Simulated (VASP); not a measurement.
# ErSc2Sb3 (P-3m1) in VASP: notebook, part 2 of 2

VASP 6.6.1.

## (4) Relaxation of cell and atoms, PBE

This run uses another cell than the first one, of 27.89 Å³/atom.

INCAR

```
ALGO = Normal ; EDIFF = 1E-7
EDIFFG = -0.08 ; ENCUT = 500
GGA = PE ; GGA_COMPAT = F
IBRION = 2 ; ISIF = 3
ISMEAR = 0 ; LASPH = T
LCHARG = F ; LMAXMIX = 6
LREAL = F ; LWAVE = F
NELM = 200 ; NELMIN = 4
NSW = 36 ; PREC = Accurate
SIGMA = 0.2
```

KPOINTS

```
k-points
0
Gamma
  4 4 3
```

POSCAR

```
ErSc2Sb3
1.0
    5.4515721000      0.0000000000      0.0000000000
   -2.7257860500      4.7211999300      0.0000000000
    0.0000000000      0.0000000000      6.5015952900
Er Sc Sb
1 2 3
Direct
    0.0000000000      0.0000000000      0.5000000000
    0.3333333300      0.6666666700      0.2335130600
    0.6666666700      0.3333333300      0.7664869400
    0.3333333300      0.6666666700      0.7282968800
    0.6666666700      0.3333333300      0.2717031200
    0.0000000000      0.0000000000      0.0000000000
```

Potentials or basis: VASP PAW PBE potentials, release 64 (Er_3, Sc_sv, Sb), 4f in core.

Run with:

```console
> cat potpaw_PBE.64/Er_3/POTCAR potpaw_PBE.64/Sc_sv/POTCAR potpaw_PBE.64/Sb/POTCAR > POTCAR
> mpirun -np 1 vasp_std > vasp.out
```

OUTCAR:

```text
EDIFF = 1E-7
   EDIFFG = -0.08
   ENCUT = 500
   GGA = PE
   IBRION = 2
   ISIF = 3
   ISMEAR = 0
   LASPH = T
   LREAL = F
   NELM = 200
   NELMIN = 4
   NSW = 36
   PREC = Accurate

 ion  position               nearest neighbor table
   1  0.000  0.000  0.500-   6 3.25   6 3.25   4 3.48   5 3.48   5 3.48   4 3.48   5 3.48   4 3.48
                             2 3.59   3 3.59   2 3.59   3 3.59   3 3.59   2 3.59
   2  0.333  0.667  0.234-   5 3.16   5 3.16   5 3.16   4 3.22   4 3.28   6 3.49   6 3.49   6 3.49
                             1 3.59   1 3.59   1 3.59
   3  0.667  0.333  0.766-   4 3.16   4 3.16   4 3.16   5 3.22   5 3.28   6 3.49   6 3.49   6 3.49
                             1 3.59   1 3.59   1 3.59
   4  0.333  0.667  0.728-   3 3.16   3 3.16   3 3.16   2 3.22   2 3.28   1 3.48   1 3.48   1 3.48
                             6 3.61   6 3.61   6 3.61
   5  0.667  0.333  0.272-   2 3.16   2 3.16   2 3.16   3 3.22   3 3.28   1 3.48   1 3.48   1 3.48
                             6 3.61   6 3.61   6 3.61
   6  0.000  0.000  0.000-   1 3.25   1 3.25   3 3.49   2 3.49   3 3.49   2 3.49   3 3.49   2 3.49
                             5 3.61   4 3.61   5 3.61   4 3.61   4 3.61   5 3.61

  LATTYP: Found a hexagonal cell.
 ALAT       =     5.4515721000
 C/A-ratio  =     1.1926092457

  Lattice vectors:

 A1 = (   5.4515721000,   0.0000000000,   0.0000000000)
 A2 = (  -2.7257860500,   4.7211999300,   0.0000000000)
 A3 = (   0.0000000000,   0.0000000000,   6.5015952900)

Analysis of symmetry for initial positions (statically):
=====================================================================
 Subroutine PRICEL returns:
 Original cell was already a primitive cell.

 Routine SETGRP: Setting up the symmetry group for a
 hexagonal supercell.

 Subroutine GETGRP returns: Found 12 space group operations
 (whereof 12 operations were pure point group operations)
 out of a pool of 24 trial point group operations.

The static configuration has the point symmetry D_3d.

Analysis of symmetry for dynamics (positions and initial velocities):
=====================================================================
 Subroutine PRICEL returns:
 Original cell was already a primitive cell.

 Routine SETGRP: Setting up the symmetry group for a
 hexagonal supercell.

 Subroutine GETGRP returns: Found 12 space group operations
 (whereof 12 operations were pure point group operations)
 out of a pool of 24 trial point group operations.

The dynamic configuration has the point symmetry D_3d.

 Subroutine INISYM returns: Found 12 space group operations
[... 114 lines left out ...]
   GGA     = PE    functional components
   LHFCALC =     F    Hartree Fock is set to
   AEXX    =    0.0000 exact exchange contribution
   IVDW    =     0    specifies the selected vdW correction
   LEPSILON=     F    determine dielectric tensor
   LRPA    =     F    only Hartree local field effects (RPA)
 conjugate gradient relaxation of ions
 non-spin polarized calculation
 Gauss-broadening in eV      SIGMA  =   0.20
  energy-cutoff  :      500.00
  volume of cell :      167.34
 maximum number of plane-waves:      4257
 NGX is ok and might be reduce to    40

--------------------------------------- Ionic step        1  -------------------------------------------

 number of electron      46.0000000 magnetization

 Free energy of the ion-electron system (eV)
  ---------------------------------------------------
  ext. energy  EPLUGINS =         0.00000000
  ---------------------------------------------------
  free energy    TOTEN  =       -32.72834880 eV

  energy without entropy =      -32.62937235  energy(sigma->0) =      -32.67886058

 E-fermi :   5.7249     XC(G=0):  -9.8312

 val. band max:        5.7113184003   @ k =   0.2500   0.2500   0.0000
 cond. band min:       5.8171368552   @ k =   0.0000   0.0000   0.0000
 fundamental gap:      0.1058184548
 Fermi energy:         5.7248702377

 k-point     1 :       0.0000    0.0000    0.0000
  band No.  band energies     occupation
      1     -44.6347      2.00000
      2     -44.6340      2.00000
      3     -23.3087      2.00000
      4     -23.2998      2.00000
      5     -23.2178      2.00000
      6     -23.2178      2.00000
[... 372 lines left out ...]
  FREE ENERGIE OF THE ION-ELECTRON SYSTEM (eV)
  ---------------------------------------------------
  free  energy   TOTEN  =       -33.3245966667 eV

  energy  without entropy=      -33.2584228096  energy(sigma->0) =      -33.29150974

[... ionic steps 4 to 9 ...]

--------------------------------------- Ionic step       10  -------------------------------------------

 number of electron      46.0000002 magnetization

------------------------ aborting loop because EDIFF is reached ----------------------------------------
[... 75 lines left out ...]
--------------------------------------- Ionic step       12  -------------------------------------------

 number of electron      46.0000000 magnetization

 Free energy of the ion-electron system (eV)
  ---------------------------------------------------
  ext. energy  EPLUGINS =         0.00000000
  ---------------------------------------------------
  free energy    TOTEN  =       -33.50879272 eV

  energy without entropy =      -33.45339909  energy(sigma->0) =      -33.48109591

 E-fermi :   6.5977     XC(G=0): -10.2502

 val. band max:        6.5529580215   @ k =   0.2500   0.0000   0.0000
 cond. band min:       6.6831162909   @ k =   0.2500   0.2500   0.0000
 fundamental gap:      0.1301582694
 Fermi energy:         6.5977466179

 k-point     1 :       0.0000    0.0000    0.0000
  band No.  band energies     occupation
      1     -43.4742      2.00000
      2     -43.4709      2.00000
      3     -22.1215      2.00000
      4     -22.1119      2.00000
      5     -22.1119      2.00000
      6     -22.1032      2.00000
[... 292 lines left out ...]
  FREE ENERGIE OF THE ION-ELECTRON SYSTEM (eV)
  ---------------------------------------------------
  free  energy   TOTEN  =       -33.5087927240 eV

  energy  without entropy=      -33.4533990921  energy(sigma->0) =      -33.48109591

 reached required accuracy - stopping structural energy minimisation
```

OSZICAR:

```text
N       E                     dE             d eps       ncg     rms          rms(c)
DAV:   1     0.517760606619E+03    0.51776E+03   -0.19217E+04   707   0.150E+03
DAV:   2     0.428585323264E+01   -0.51347E+03   -0.50971E+03   849   0.669E+02
DAV:   3    -0.332364561742E+02   -0.37522E+02   -0.35766E+02   876   0.165E+02
[... 142 lines left out ...]
DAV:   4    -0.335088014012E+02    0.10122E-02   -0.32765E-03   868   0.608E-01    0.657E-02
DAV:   5    -0.335087977516E+02    0.36496E-05   -0.22604E-04   812   0.121E-01    0.376E-02
DAV:   6    -0.335087929525E+02    0.47992E-05   -0.31892E-05   900   0.429E-02    0.728E-03
DAV:   7    -0.335087926248E+02    0.32769E-06   -0.41860E-06   628   0.133E-02    0.395E-03
DAV:   8    -0.335087927240E+02   -0.99199E-07   -0.82583E-07   628   0.678E-03
  12 F= -.33508793E+02 E0= -.33481096E+02  d E =-.180768E-01
```

Run time: 11 min. Hardware: 1 thread of Intel Xeon Platinum 8259CL at 2.50GHz (Skylake/Cascade Lake), shared host; peak memory 0.3 GiB.

What came out:

```
Free energy                           : -33.5088 eV
Relaxed volume                        : 25.22 Å³/atom
Relaxed cell                          : a = 5.453 Å, b = 5.453 Å, c = 5.875 Å, α = 90.00°, β = 90.00°, γ = 120.00°
Space group after relaxing (to 0.1 Å) : P-3m1 (No. 164)
Energy gained by relaxing             : 130.1 meV/atom
Ionic steps                           : 12
Pressure after relaxing               : -0.3 GPa
Largest force after relaxing          : 0.068 eV/Å
Band gap on the k mesh                : zero (bands 23 and 24 overlap by 0.19 eV)
```

Forces in eV/Å, atoms in the order of the input:
```
Er   0.000  0.000  0.000
Sc   0.000  0.000 -0.068
Sc   0.000  0.000  0.068
Sb   0.000  0.000 -0.020
Sb   0.000  0.000  0.020
Sb   0.000  0.000  0.000
```

Step by step:
```
step  energy change (eV)  largest force (eV/Å)  pressure (GPa)  volume (Å³)
   1              0.0000                0.3037           -6.07       167.34
   2             -0.5745                0.3219            3.17       142.87
   3             -0.5962                0.3079            1.31       146.25
   4             -0.6786                0.3025            1.21       147.45
   5             -0.6788                0.3025            1.23       147.53
   6             -0.6965                0.2416           -0.70       151.72
   7             -0.6971                0.2510           -0.41       151.03
   8             -0.7082                0.2147           -0.36       150.89
   9             -0.7352                0.1982           -0.19       150.47
  10             -0.7624                0.2597            0.20       149.62
  11             -0.7770                0.1268           -0.10       150.54
  12             -0.7804                0.0684           -0.32       151.31
```

Final structure:
```cif
data_structure
_symmetry_space_group_name_H-M 'P 1'
_symmetry_Int_Tables_number 1
_cell_length_a 5.4533
_cell_length_b 5.4533
_cell_length_c 5.8753
_cell_angle_alpha 90.000
_cell_angle_beta 90.000
_cell_angle_gamma 120.000
_cell_volume 151.31
loop_
_atom_site_label
_atom_site_type_symbol
_atom_site_fract_x
_atom_site_fract_y
_atom_site_fract_z
_atom_site_occupancy
Er1 Er 0.00000 0.00000 0.50000 1
Sc1 Sc 0.33333 0.66667 0.19360 1
Sc2 Sc 0.66667 0.33333 0.80640 1
Sb1 Sb 0.33333 0.66667 0.69649 1
Sb2 Sb 0.66667 0.33333 0.30351 1
Sb3 Sb 0.00000 0.00000 0.00000 1
```

Caveat: spin-orbit coupling is left out, which moves the levels of the heavy elements; the 4f electrons are frozen in the core, so they carry no moment and show no levels; the relaxation stopped at a loose force limit of 0.08 eV/Å, so its end isn't a converged minimum.

## (5) The runs side by side

```csv
task,cell,k mesh,gap on the mesh (eV),pressure (GPa),relaxed volume (Å³/atom),largest force (eV/Å)
relaxation of cell and atoms,"relaxed from a = 4.964, b = 4.964, c = 8.312 Å, angles 90.0, 90.0, 120.0°, 6 atoms, atomic positions A",4 × 4 × 2,none,0.1,26.72,0.05
single point,"a = 4.226, b = 4.226, c = 20.668 Å, angles 90.0, 90.0, 120.0°, 12 atoms, atomic positions B",6 × 6 × 1,none,0.3,-,0.03
relaxation of cell and atoms,"relaxed from a = 5.452, b = 5.452, c = 6.502 Å, angles 90.0, 90.0, 120.0°, 6 atoms, atomic positions C",4 × 4 × 3,none,-0.3,25.22,0.07
```

Alike in all rows: level PBE; potentials or basis VASP PAW PBE potentials, release 64 (Er_3, Sc_sv, Sb), 4f in core; no spin polarisation; cutoff (eV) 500; smearing gaussian 0.2 eV.

Caveats: some runs use coarse meshes; spin-orbit coupling is left out, which moves the levels of the heavy elements; the 4f electrons are frozen in the core, so they carry no moment and show no levels; the relaxation stopped at a loose force limit of 0.08 eV/Å, so its end isn't a converged minimum (at least some runs); a cell axis changed by over 15 % at a fixed basis, so the end point is rough (at least some runs).

Absolute energies hang on the potentials; compare differences alone.

The gap in the log of VASP goes by the Fermi energy; the results here count the filled bands.